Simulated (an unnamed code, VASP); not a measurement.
# ZrC: VASP beside the unnamed code

The input INCAR:

```
PREC = Accurate ; ENCUT = 600
EDIFF = 1E-6 ; ISMEAR = -1
SIGMA = 0.02 ; LREAL = F
LASPH = T ; NELM = 120
ALGO = Normal ; ISIF = 2
LWAVE = F ; LCHARG = F
GGA = PE ; NBANDS = 15
GGA_COMPAT = F
```

File KPOINTS:

```
Automatic mesh
0
Gamma
  15 15 15
```

The input POSCAR:

```
ZrC
1.0
    0.0000000000      2.3650000000      2.3650000000
    2.3650000000      0.0000000000      2.3650000000
    2.3650000000      2.3650000000      0.0000000000
Zr C
1 1
Direct
    0.5211416490      0.5211416490      0.4788583510
    0.0000000000      0.0000000000      0.0000000000
```

Input for the unnamed code:

```yaml
crystal:
  lattice:
    - [0.0, 2.365, 2.365]
    - [2.365, 0.0, 2.365]
    - [2.365, 2.365, 0.0]
  atoms:
    - { symbol: Zr, position: [0.521141649, 0.521141649, 0.478858351] }
    - { symbol: C, position: [0.0, 0.0, 0.0] }
hamiltonian:
  xc: pbe
kpoints:
  mp_grid: { grid: [15, 15, 15] }
scf:
  occupations: { method: fermi_dirac, width: 0.02 }
  convergence: { dr2_threshold: 1.0e-09 }
basis:
  ecutwfc: 600
output:
  forces: true
  stress: true
```

Alike in both runs: task single point; functional PBE; k mesh 15 × 15 × 15; occupations fermi-dirac, width 0.02 eV; no spin polarisation.

```csv
,VASP,unnamed code
version,VASP 6.6.1,unnamed code
potentials or method,"VASP PAW PBE potentials, release 64 (Zr_sv, C)","scalar-relativistic, plane waves, PAW"
plane-wave cutoff (eV),600,600
valence electrons in the cell,16,16
```

```csv
,VASP,unnamed code,unnamed code less VASP
pressure (GPa),-2.0,-2.2,-0.16
"traceless stress, the component that is largest in VASP (GPa)",1.65,1.64,-0.010
rms of the force components (eV/Å),0.362,0.360,-0.0019
```

Atom by atom the forces differ by 0.002 eV/Å (rms over components). The functional is the same, so the differences come from potentials, cutoffs and numerics. The unnamed code's warnings: stress scf threshold loose.

Time and hardware:

|  | VASP | unnamed code |
| --- | --- | --- |
| wall time | not given | 6.3 s |
| run on | 1 core | 2 threads |
| processor | Intel Xeon 8259CL | Arm Neoverse V1 |
| launch command | `mpirun -np 1 vasp_std > vasp.out` | `dft run input.yaml --threads 2 --pin off --max-ram 4096MiB --backend cpu --events-out ev --progress --plain --runs-dir out` |

Each time is that of a single run on a host shared with other jobs, which can slow it. A time includes anything else that the run computed. The unnamed code was a development build.
